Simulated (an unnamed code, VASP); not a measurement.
**Two plane-wave programs on Te2Mo**

The input INCAR:

```
  PREC = Accurate
  ENCUT = 400
  EDIFF = 1E-6
  ISMEAR = 0
  SIGMA = 0.02
  LREAL = F
  LASPH = T
  NELM = 120
  ALGO = Normal
  ISIF = 2
  LWAVE = F
  LCHARG = T
  LDIPOL = T
  IDIPOL = 3
  DIPOL = 0.5 0.5 0.500
  GGA = PE
  IVDW = 12
  LELF = T
  LVHAR = T
  LVACPOTAV = T
  NBANDS = 20
  GGA_COMPAT = F
  NELMDL = -8
```

File KPOINTS:

```
Automatic mesh
0
Gamma
  9 9 1
```

POSCAR

```
Te2Mo
1.0
    3.5050000000      0.0000000000      0.0000000000
   -1.7525000000      3.0354190403      0.0000000000
    0.0000000000      0.0000000000     32.0000000000
Mo Te
1 2
Direct
    0.0000000000      0.0000000000      0.5000000000
    0.3333333333      0.6666666667      0.5538125000
    0.3333333333      0.6666666667      0.4461875000
```

Input for the unnamed code:

```yaml
crystal:
  lattice:
    - [3.505, 0.0, 0.0]
    - [-1.7525, 3.0354190403, 0.0]
    - [0.0, 0.0, 32.0]
  atoms:
    - { symbol: Mo, position: [0.0, 0.0, 0.5] }
    - { symbol: Te, position: [0.3333333333, 0.6666666667, 0.5538125] }
    - { symbol: Te, position: [0.3333333333, 0.6666666667, 0.4461875] }
  periodic: [true, true, false]
basis:
  ecutwfc: 420
kpoints:
  mp_grid: { grid: [9, 9, 1] }
hamiltonian:
  xc: pbe
  pseudopotentials: { kind: paw, paw: { folder: soft_1 } }
  dispersion: d3bj
scf:
  occupations: { method: gaussian, width: 0.02 }
output:
  forces: true
  stress: true
  eigenvalues: true
```

Alike in both runs: task single point; functional PBE; dispersion D3(BJ); k mesh 9 × 9 × 1; occupations gaussian, width 0.02 eV; no spin polarisation.

|  | VASP | unnamed code |
| --- | --- | --- |
| version | VASP 6.6.1 | unnamed code |
| potentials or method | VASP PAW PBE potentials, release 64 (Mo_sv, Te), cutoff 400 eV | scalar-relativistic, plane waves, PAW |
| valence electrons in the cell | 26 | 46 |

VASP gave:

* gap on the k mesh at the Fermi level (eV): 1.07
* least direct gap on the mesh (eV): 1.07
* rms of the force components (eV/Å): 0.705

Which values does the unnamed code return?

gap on the k mesh at the Fermi level (eV): 1.07; least direct gap on the mesh (eV): 1.07; rms of the force components (eV/Å): 0.694.

Atom by atom the forces differ by 0.011 eV/Å (rms over components). VASP's potentials hold 26 valence electrons a cell and the unnamed code's 46, so a difference there can come from the potentials and not from the codes.

Neither program's run includes spin-orbit coupling.

Run times:

|  | unnamed code | VASP |
| --- | --- | --- |
| wall time | 11 s | not given |
| run on | 1 thread | 1 core |
| processor | Arm Neoverse V2 | Intel Xeon 8259CL |
| launch command | `dft run input.yaml --threads 1 --pin off --max-ram 3072MiB --backend cpu --events-out ev --progress --plain --runs-dir out` | `mpirun -np 1 vasp_std > vasp.out` |

Each run was timed once on a shared host, so it is rough. A time includes anything else that the run computed. The unnamed code was a development build.
